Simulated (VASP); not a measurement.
# AlInAsP3: single point with PBE

AlInAsP3:

```xyz
6
Lattice="3.4493 0.0000 0.0000 0.0000 3.4493 0.0000 0.0000 0.0000 10.1089" Properties=species:S:1:pos:R:3 pbc="T T T"
Al    0.0000    0.0000    7.8653
In    1.7247    1.7247    6.0142
P     0.0000    0.0000    0.1781
P     1.7247    1.7247    0.4201
P     1.7247    1.7247    2.6597
As    0.0000    0.0000    3.3739
```

The cell was generated, and may not be a known phase.

- Program: VASP 6.6.1
- Task: single point
- Functional: PBE
- Potentials or basis: VASP PAW PBE potentials, release 64 (Al, In_d, P, As)
- Cutoff: 500 eV
- k mesh: 6 × 6 × 2
- Occupations: gaussian, width 0.1 eV
- Spin: no spin polarisation
- Dipole correction: no
- Further INCAR settings: ALGO = Normal; EDIFF = 1e-06; NBANDS = 27

```yaml
Pressure: 0.1 GPa
Largest_force: 0.042 eV/Å
Band_gap_on_the_k_mesh: zero (bands 18 and 19 overlap by 2.40 eV)
```

Forces in eV/Å, atoms in the order of the input:
```
Al   0.000  0.000 -0.024
In   0.000  0.000  0.029
P    0.000  0.000  0.028
P    0.000  0.000  0.005
P    0.000  0.000 -0.042
As   0.000  0.000  0.004
```

Levels at points of the mesh, in eV from the Fermi level:
| k point | band 16 | band 17 | band 18 | band 19 | band 20 | band 21 |
| --- | --- | --- | --- | --- | --- | --- |
| (0.00, 0.00, 0.00) | -2.64 | -0.96 | 0.65 | 2.26 | 3.24 | 3.24 |
| (0.50, 0.00, 0.00) | -1.47 | -0.93 | 0.26 | 0.28 | 0.87 | 1.16 |
| (0.50, 0.50, 0.00) | -1.85 | -1.77 | -1.77 | -0.62 | -0.04 | 1.43 |
| (0.00, 0.00, 0.50) | -2.63 | -1.80 | 0.32 | 2.26 | 3.60 | 3.60 |
| (0.50, 0.00, 0.50) | -0.93 | -0.26 | 0.26 | 0.28 | 0.66 | 0.78 |
| (0.50, 0.50, 0.50) | -2.18 | -1.60 | -1.60 | -1.23 | 0.66 | 0.66 |

Run time: 46 s on 1 thread of AMD EPYC 7R13 Processor (Zen 3), on a shared host, peak memory 0.24 GiB.

Caveat: spin-orbit coupling is left out, which moves the levels of the heavy elements.
